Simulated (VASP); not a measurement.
Cd3SeS2, 6 atoms in the cell. Symmetry: P6/mmm, No. 191, hexagonal system. Conventional cell: a = 6.931 Å, b = 6.931 Å, c = 3.535 Å, α = 90.00°, β = 90.00°, γ = 120.00°. Cd (site symmetry mmm) has 4 S at 2.67 Å and 6 Cd at 3.47 to 3.53 Å within 3.6 Å. Within 4.6 Å of Se (site symmetry 6/mmm) lie 2 Se at 3.53 Å and 12 Cd at 3.89 Å and 6 S at 4.00 Å. S (site symmetry -6m2) has 6 Cd at 2.67 Å and 2 S at 3.53 Å within 3.6 Å. The cell was generated, and may not be a known phase.

* Program: VASP 6.6.1
* Task: single point
* Functional: PBE
* Potentials or basis: VASP PAW PBE potentials, release 64 (Cd, Se, S)
* Cutoff: 520 eV
* k mesh: 6 × 6 × 10
* Occupations: gaussian, width 0.1 eV
* Spin: no spin polarisation
* Dipole correction: no
* Further INCAR settings: ALGO = Normal; EDIFF = 1e-07; NBANDS = 36

Potentials or basis: VASP PAW PBE potentials, release 64 (Cd, Se, S).

Run with:

```console
$ cat potpaw_PBE.64/Cd/POTCAR potpaw_PBE.64/Se/POTCAR potpaw_PBE.64/S/POTCAR > POTCAR
$ mpirun -np 1 vasp_std > vasp.out
```

Hardware: 1 thread of AMD EPYC 9R14 (Zen 4), on a shared host.

Problem. Estimate the wall time of this run.

Solution. Run time: 3.1 min on 1 thread of AMD EPYC 9R14 (Zen 4) (shared host), peak memory 0.35 GiB. Counts: scf iterations 14, k points 42.
